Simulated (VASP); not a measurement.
# Na4IN (I-42m) in VASP: single point with PBE

Aim: the single point of Na4IN with PBE.

Program: VASP 6.6.1. These are calculated values, not measurements. Logs are shortened: lines on timing, memory, paths and dates and some standing lists are left out, and cuts for length are marked.

### 1 The cell of the first run

Symmetry: I-42m, No. 121, tetragonal system. The conventional cell has a = 6.828 Å, b = 6.828 Å, c = 8.186 Å, α = 90.00°, β = 90.00°, γ = 90.00°. Na (site symmetry m) has 1 N at 2.23 Å within 3.0 Å. I (site symmetry -42m) has 8 Na at 3.25 to 3.37 Å and 2 N at 4.09 Å within 4.3 Å. Within 3.0 Å of N (site symmetry -42m) lie 4 Na at 2.23 Å.

The cell was generated, and may not be a known phase.

### 2 Single point, PBE

INCAR reads:

```
SYSTEM = Na4IN
PREC = Accurate
ENCUT = 600
EDIFF = 1E-6
ISMEAR = 0
SIGMA = 0.15
LREAL = .False.
LASPH = .True.
NELM = 120
ALGO = Normal
ISIF = 2
LWAVE = .False.
LCHARG = .False.
GGA = PE
NBANDS = 29
GGA_COMPAT = .False.
```

KPOINTS reads:

```
regular mesh
0
Gamma
  3 3 3
  0 0 0
```

POSCAR reads:

```
Na4IN
1.0
   -3.4141049540      3.4141049540      4.0928414967
    3.4141049540     -3.4141049540      4.0928414967
    3.4141049540      3.4141049540     -4.0928414967
Na I N
4 1 1
Direct
    0.1548326836      0.1548326836      0.6199776757
    0.8451673164      0.4651449921      0.0000000000
    0.4651449921      0.8451673164      0.0000000000
    0.5348550079      0.5348550079      0.3800223243
    0.0000000000      0.0000000000      0.0000000000
    0.5000000000      0.5000000000      0.0000000000
```

Potentials or basis: VASP PAW PBE potentials, release 64 (Na_pv, I, N).

Started as:

```bash
> cat potpaw_PBE.64/Na_pv/POTCAR potpaw_PBE.64/I/POTCAR potpaw_PBE.64/N/POTCAR > POTCAR
> mpirun -np 1 vasp_std > vasp.out
```

OUTCAR:

```text
SYSTEM = Na4IN
   PREC = Accurate
   ENCUT = 600
   EDIFF = 1E-6
   ISMEAR = 0
   LREAL = .False.
   LASPH = .True.
   NELM = 120
   ISIF = 2
   GGA = PE

 ion  position               nearest neighbor table
   1  0.155  0.155  0.620-   6 2.23
   2  0.845  0.465  0.000-   6 2.23
   3  0.465  0.845  0.000-   6 2.23
   4  0.535  0.535  0.380-   6 2.23
   5  0.000  0.000  0.000-
   6  0.500  0.500  0.000-   1 2.23   2 2.23   3 2.23   4 2.23

  LATTYP: Found a body centered tetragonal cell.
 ALAT       =     6.8282099080
 C/A-ratio  =     1.1988036548

  Lattice vectors:

 A1 = (  -3.4141049540,   3.4141049540,   4.0928414967)
 A2 = (   3.4141049540,  -3.4141049540,   4.0928414967)
 A3 = (   3.4141049540,   3.4141049540,  -4.0928414967)

Analysis of symmetry for initial positions (statically):
=====================================================================
 Subroutine PRICEL returns:
 Original cell was already a primitive cell.

 Routine SETGRP: Setting up the symmetry group for a
 body centered tetragonal supercell.

 Subroutine GETGRP returns: Found  8 space group operations
 (whereof  8 operations were pure point group operations)
 out of a pool of 16 trial point group operations.

The static configuration has the point symmetry D_2d.

Analysis of symmetry for dynamics (positions and initial velocities):
=====================================================================
 Subroutine PRICEL returns:
 Original cell was already a primitive cell.

 Routine SETGRP: Setting up the symmetry group for a
 body centered tetragonal supercell.

 Subroutine GETGRP returns: Found  8 space group operations
 (whereof  8 operations were pure point group operations)
 out of a pool of 16 trial point group operations.

The dynamic configuration has the point symmetry D_2d.

 Subroutine INISYM returns: Found  8 space group operations
 (whereof  8 operations are pure point group operations),
 and found     1 'primitive' translations

----------------------------------------------------------------------------------------

                                     Primitive cell

  volume of cell :     190.8265

  direct lattice vectors                    reciprocal lattice vectors
    -3.414104954  3.414104954  4.092841497     0.000000000  0.146451268  0.122164516
     3.414104954 -3.414104954  4.092841497     0.146451268  0.000000000  0.122164516
     3.414104954  3.414104954 -4.092841497     0.146451268  0.146451268  0.000000000

  length of vectors
     6.329579511  6.329579511  6.329579511     0.190714821  0.190714821  0.207113370

  position of ions in fractional coordinates (direct lattice)
     0.154832684  0.154832684  0.619977676
     0.845167316  0.465144992  0.000000000
     0.465144992  0.845167316  0.000000000
     0.534855008  0.534855008  0.380022324
     0.000000000  0.000000000  0.000000000
     0.500000000  0.500000000  0.000000000

  ion indices of the primitive-cell ions
   primitive index   ion index
                 1           1
                 2           2
                 3           3
                 4           4
                 5           5
                 6           6

----------------------------------------------------------------------------------------

 KPOINTS: regular mesh

Automatic generation of k-mesh.
 Grid dimensions read from file:
 generate k-points for:    3    3    3

 Generating k-lattice:

  Cartesian coordinates                     Fractional coordinates (reciprocal lattice)
     0.000000000  0.048817089  0.040721505     0.333333333  0.000000000  0.000000000
     0.048817089  0.000000000  0.040721505     0.000000000  0.333333333  0.000000000
     0.048817089  0.048817089  0.000000000     0.000000000  0.000000000  0.333333333

  Length of vectors
     0.063571607  0.063571607  0.069037790

  Shift w.r.t. Gamma in fractional coordinates (k-lattice)
     0.000000000  0.000000000  0.000000000

 Subroutine IBZKPT returns following result:
 ===========================================

 Found      6 irreducible k-points:

 Following reciprocal coordinates:
            Coordinates               Weight
  0.000000  0.000000  0.000000      1.000000
  0.333333  0.000000  0.000000      8.000000
  0.333333  0.333333  0.000000      8.000000
 -0.333333  0.333333  0.000000      4.000000
 -0.333333  0.333333  0.333333      4.000000
 -0.333333 -0.333333  0.333333      2.000000
   k-points           NKPTS =      6   k-points in BZ     NKDIM =      6   number of bands    NBANDS=     29
   number of dos      NEDOS =    301   number of ions     NIONS =      6
   total plane-waves  NPLWV = 157464
   dimension x,y,z NGX =    54 NGY =   54 NGZ =   54
   dimension x,y,z NGXF=   108 NGYF=  108 NGZF=  108
   ions per type =               4   1   1
   NGX,Y,Z   is equivalent  to a cutoff of  14.18, 14.18, 14.18 a.u.
   NGXF,Y,Z  is equivalent  to a cutoff of  28.37, 28.37, 28.37 a.u.
 SYSTEM =  Na4IN
   PREC   = accura    normal or accurate (medium, high low for compatibility)
   ISTART =      0    job   : 0-new  1-cont  2-samecut
   ICHARG =      2    charge: 1-file 2-atom 10-const
   ISPIN  =      1    spin polarized calculation?
   LNONCOLLINEAR =      F non collinear calculations
   LSORBIT =      F    spin-orbit coupling
   LASPH  =      T    aspherical Exc in radial PAW
   ENCUT  =  600.0 eV  44.10 Ry    6.64 a.u.  12.64 12.64 12.64*2*pi/ulx,y,z
   NELM   =    120;   NELMIN=  2; NELMDL= -5     # of ELM steps
   EDIFF  = 0.1E-05   stopping-criterion for ELM
   LREAL  =      F    real-space projection
   EDIFFG = 0.1E-04   stopping-criterion for IOM
   NSW    =      0    number of steps for IOM
   IBRION =     -1    ionic relax: 0-MD 1-quasi-New 2-CG
   NFREE  =      0    steps in history (QN), initial steepest desc. (CG)
   ISIF   =      2    stress and relaxation
   ISYM   =      2    0-nonsym 1-usesym 2-fastsym
   POTIM  = 0.5000    time-step for ionic-motion
   TEBEG  =    0.0;   TEEND  =   0.0 temperature during run
   PSTRESS=    0.0 pullay stress
   NELECT =      40.0000    total number of electrons
   NUPDOWN=      -1.0000    fix difference up-down
   EMIN   =  10.00;   EMAX   =-10.00  energy-range for DOS
   EFERMI =   0.00;   METHOD = LEGACY
   ISMEAR =     0;   SIGMA  =   0.15  broadening in eV -4-tet -1-fermi 0-gaus
   EFERMI_NEDOS =   21; number of points for ismear=-14 and -15
   IALGO  =     38    algorithm
   IMIX   =      4    mixing-type and parameters
     AMIX     =   0.40;   BMIX     =  1.00
     AMIX_MAG =   1.60;   BMIX_MAG =  1.00
  volume/ion in A,a.u.               =      31.80       214.63
  Fermi-wavevector in a.u.,A,eV,Ry     =   0.972483  1.837726 12.867341  0.945723
  Thomas-Fermi vector in A             =   2.102785
   LORBIT       =      0    0 simple, 1 ext, 2 COOP (PROOUT), +10 PAW based schemes
   GGA     = PE    functional components
   LHFCALC =     F    Hartree Fock is set to
   AEXX    =    0.0000 exact exchange contribution
   IVDW    =     0    specifies the selected vdW correction
   LEPSILON=     F    determine dielectric tensor
   LRPA    =     F    only Hartree local field effects (RPA)
 non-spin polarized calculation
 Gauss-broadening in eV      SIGMA  =   0.15
  energy-cutoff  :      600.00
  volume of cell :      190.83
 maximum number of plane-waves:      6408
 NGX is ok and might be reduce to    50

 number of electron      39.9999993 magnetization

 Free energy of the ion-electron system (eV)
  ---------------------------------------------------
  ext. energy  EPLUGINS =         0.00000000
  ---------------------------------------------------
  free energy    TOTEN  =       -15.55082913 eV

  energy without entropy =      -15.53779315  energy(sigma->0) =      -15.54431114

 E-fermi :   1.2105     XC(G=0):  -6.8236

 val. band max:        1.1149537633   @ k =   0.0000   0.0000   0.0000
 cond. band min:       1.9468355444   @ k =  -0.3333   0.3333   0.0000
 fundamental gap:      0.8318817811
 Fermi energy:         1.2104593391

 k-point     1 :       0.0000    0.0000    0.0000
  band No.  band energies     occupation
      1     -22.9707      2.00000
      2     -22.9701      2.00000
      3     -22.9701      2.00000
      4     -22.9659      2.00000
      5     -22.9407      2.00000
      6     -22.9372      2.00000
[... 21 lines left out ...]
     28       6.9371      0.00000
     29       6.9371      0.00000

 k-point     2 :       0.3333    0.0000    0.0000
  band No.  band energies     occupation
      1     -22.9735      2.00000
      2     -22.9711      2.00000
      3     -22.9680      2.00000
      4     -22.9642      2.00000
      5     -22.9410      2.00000
      6     -22.9394      2.00000
[... 21 lines left out ...]
     28       6.1699      0.00000
     29       7.1478      0.00000

 k-point     3 :       0.3333    0.3333    0.0000
  band No.  band energies     occupation
      1     -22.9736      2.00000
      2     -22.9705      2.00000
      3     -22.9691      2.00000
      4     -22.9634      2.00000
      5     -22.9419      2.00000
      6     -22.9394      2.00000
[... 21 lines left out ...]
     28       6.6639      0.00000
     29       7.1559      0.00000

 k-point     4 :      -0.3333    0.3333    0.0000
  band No.  band energies     occupation
      1     -22.9721      2.00000
      2     -22.9701      2.00000
      3     -22.9692      2.00000
      4     -22.9654      2.00000
      5     -22.9419      2.00000
      6     -22.9383      2.00000
[... 21 lines left out ...]
     28       6.2774      0.00000
     29       6.5647      0.00000

 k-point     5 :      -0.3333    0.3333    0.3333
  band No.  band energies     occupation
      1     -22.9760      2.00000
      2     -22.9705      2.00000
      3     -22.9688      2.00000
      4     -22.9613      2.00000
      5     -22.9437      2.00000
      6     -22.9393      2.00000
[... 21 lines left out ...]
     28       6.6463      0.00000
     29       7.0045      0.00000

 k-point     6 :      -0.3333   -0.3333    0.3333
  band No.  band energies     occupation
      1     -22.9768      2.00000
      2     -22.9697      2.00000
      3     -22.9697      2.00000
      4     -22.9604      2.00000
      5     -22.9443      2.00000
      6     -22.9380      2.00000
[... 21 lines left out ...]
     28       6.6278      0.00000
     29       6.6278      0.00000

------------------------ aborting loop because EDIFF is reached ----------------------------------------

  FORCE on cell =-STRESS in cart. coord.  units (eV):
  Direction    XX          YY          ZZ          XY          YZ          ZX
  --------------------------------------------------------------------------------------
  -------------------------------------------------------------------------------------
  Total       -0.0100234     -0.0100234      0.3701713      0.0000000      0.0000000      0.0000000
  in kB       -0.0841562     -0.0841562      3.1079546      0.0000000      0.0000000      0.0000000
  external PRESSURE =       0.9798807 kB  Pullay stress =       0.0000000 kB

 VOLUME and BASIS-vectors are now :
 -----------------------------------------------------------------------------
  energy-cutoff  :      600.00
  volume of cell :      190.83
      direct lattice vectors                 reciprocal lattice vectors
    -3.414104954  3.414104954  4.092841497     0.000000000  0.146451268  0.122164516
     3.414104954 -3.414104954  4.092841497     0.146451268  0.000000000  0.122164516
     3.414104954  3.414104954 -4.092841497     0.146451268  0.146451268  0.000000000

 POSITION                                       TOTAL-FORCE (eV/Angst)
 -----------------------------------------------------------------------------------
      2.11667      2.11667     -1.27006        -0.016649     -0.016649     -0.009879
     -1.29744      1.29744      5.36290        -0.016649      0.016649      0.009879
      1.29744     -1.29744      5.36290         0.016649     -0.016649      0.009879
      1.29744      1.29744      2.82278         0.016649      0.016649     -0.009879
      0.00000      0.00000      0.00000         0.000000     -0.000000     -0.000000
      0.00000      0.00000      4.09284         0.000000     -0.000000     -0.000000
 -----------------------------------------------------------------------------------
    total drift:                                0.000001      0.000001      0.000001

  FREE ENERGIE OF THE ION-ELECTRON SYSTEM (eV)
  ---------------------------------------------------
  free  energy   TOTEN  =       -15.5508291332 eV

  energy  without entropy=      -15.5377931492  energy(sigma->0) =      -15.54431114
```

Run time: 2.5 min. Hardware: 1 thread of Intel Xeon 8481C, shared host; peak memory 0.4 GiB.

What came out:

```yaml
Free_energy: -15.5508 eV
Pressure: 0.1 GPa
Largest_force: 0.026 eV/Å
Band_gap_on_the_k_mesh: 0.02 eV (least direct gap 0.26 eV)
```

Forces on the atoms (eV/Å):
```
Na  -0.017 -0.017 -0.010
Na  -0.017  0.017  0.010
Na   0.017 -0.017  0.010
Na   0.017  0.017 -0.010
I    0.000  0.000  0.000
N    0.000  0.000  0.000
```

Stress tensor (GPa, compression positive):
```
-0.01  0.00  0.00
 0.00 -0.01  0.00
 0.00  0.00  0.31
```

Caveat: the smearing spreads over this small gap; semilocal functionals underestimate gaps, and a narrow one can read as zero; spin-orbit coupling is left out, which moves the levels of the heavy elements.

The gap in the log of VASP goes by the Fermi energy; the results here count the filled bands.